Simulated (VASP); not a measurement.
Set up this calculation in VASP 6.6.1, as the native input.

* Task: relaxation of cell and atoms
* Functional: PBE
* Potentials or basis: VASP PAW PBE potentials, release 64 (Nb_sv)
* Cutoff: 600 eV
* k mesh: 16 × 16 × 16
* Occupations: fermi-dirac, width 0.08 eV
* Spin: no spin polarisation
* Target pressure: 28 GPa
* Dipole correction: no
* Further INCAR settings: ALGO = Normal; EDIFF = 1e-07; IBRION = 2; EDIFFG = -0.005; NSW = 60; ISIF = 3

The structure of Nb lies in POSCAR:

```
Nb
1.0
   -2.4813536726      2.4813536726      1.3647445199
    2.4813536726     -2.4813536726      1.3647445199
    2.4813536726      2.4813536726     -1.3647445199
Nb
2
Direct
   -0.3750000000     -0.1250000000     -0.2500000000
    0.3750000000      0.1250000000      0.2500000000
```

These files were run (other wordings do the same):

INCAR

```
ALGO = Normal
EDIFF = 1E-7
EDIFFG = -0.005
ENCUT = 600
GGA = PE
IBRION = 2
ISIF = 3
ISMEAR = -1
LASPH = True
LCHARG = False
LREAL = False
LWAVE = False
NELM = 60
NSW = 60
PREC = Accurate
PSTRESS = 280.0
SIGMA = 0.08
```

KPOINTS

```
k-points
0
Gamma
  16 16 16
```

Potentials or basis: VASP PAW PBE potentials, release 64 (Nb_sv).

Run with:

```bash
$ cat potpaw_PBE.64/Nb_sv/POTCAR > POTCAR
$ mpirun -np 1 vasp_std > vasp.out
```

Results of the run:

```yaml
Relaxed_volume: 16.54 Å³/atom
Relaxed_cell: a = 3.741 Å, b = 3.741 Å, c = 3.741 Å, α = 97.62°, β = 97.62°, γ = 137.28°
Space_group_after_relaxing_to_0.1_Å: I4_1/amd (No. 141)
Energy_change_on_relaxing_the_run_minimises_the_enthalpy: +43.6 meV/atom
Ionic_steps: 6
Pressure_after_relaxing: 28.0 GPa
Band_gap_on_the_k_mesh: zero (bands 13 and 14 overlap by 1.51 eV)
```

Caveat: the cell is relaxed towards a set pressure, so the run minimises the enthalpy, not the energy.

It took 26 min on 1 thread of AMD EPYC (Zen 3), on a shared host, peak memory 0.31 GiB.
